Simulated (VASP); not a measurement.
The system is B2Ir2Rh.

```xyz
5
Lattice="0.0000 2.9428 0.0000 2.9428 0.0000 0.0000 1.4714 1.4714 -6.2673" Properties=species:S:1:pos:R:3 pbc="T T T"
Ir    1.4714    1.4714   -1.5860
Ir    2.9428    2.9428   -4.6813
B     1.4714    2.9428   -3.1336
B     2.9428    1.4714   -3.1336
Rh    0.0000    0.0000    0.0000
```

```yaml
Program: VASP 6.6.1
Task: relaxation of cell and atoms
Functional: r2SCAN
Potentials_or_basis: VASP PAW PBE potentials, release 64 (Ir, B, Rh_pv)
Cutoff: 600 eV
k_mesh: 6 × 6 × 6
Occupations: methfessel-paxton, width 0.1901 eV
Spin: no spin polarisation
```

At the start: pressure 19.2 GPa; volume 10.86 Å³/atom.

Question: How do energy, volume and symmetry change on relaxing?

Answer: Over 12 steps the energy falls by 219.1 meV/atom and the volume is 11.35 Å³/atom (+4.6 %); space group I4/mmm (No. 139, to 0.1 Å) before and after.

The path:
| step | energy change (eV) | largest force (eV/Å) | pressure (GPa) | volume (Å³) |
| --- | --- | --- | --- | --- |
| 1 | 0.0000 | 2.3324 | 19.18 | 54.28 |
| 2 | -0.0494 | 1.4110 | -28.34 | 65.04 |
| 3 | -0.4938 | 1.5157 | -10.37 | 59.41 |
| 4 | -0.9528 | 1.3678 | -0.76 | 57.96 |
| 5 | -0.9535 | 1.4951 | -0.23 | 57.90 |
| 6 | -1.0143 | 0.0530 | -1.91 | 57.02 |
| 7 | -1.0770 | 0.5122 | -1.80 | 57.41 |
| 8 | -1.0770 | 0.5338 | -1.79 | 57.43 |
| 9 | -1.0938 | 0.1985 | 1.44 | 56.59 |
| 10 | -1.0938 | 0.2022 | 1.39 | 56.60 |
| 11 | -1.0906 | 0.3462 | -2.15 | 57.05 |
| 12 | -1.0955 | 0.0034 | 0.05 | 56.76 |

Final structure:
```xyz
5
Lattice="0.0000 2.8253 0.0000 2.8253 0.0000 0.0000 1.4126 1.4126 -7.1110" Properties=species:S:1:pos:R:3 pbc="T T T"
Ir    1.4126    1.4126   -1.9603
Ir    2.8253    2.8253   -5.1507
B     1.4126    2.8253   -3.5555
B     2.8253    1.4126   -3.5555
Rh    0.0000    0.0000    0.0000
```

Caveat: the k points lie up to 0.38 Å⁻¹ apart in the final cell, too coarse for converged energies and pressures of a metal; the PAW data sets were made with another functional, which shifts forces and pressure a little.

The r2SCAN cell relaxation behind this (5 atoms in its input) needed 20 min on one MPI rank of Intel Xeon Platinum 8488C (Sapphire Rapids). Launch command: `mpirun -np 1 vasp_std > vasp.out`. The host was shared, so the time is rough.
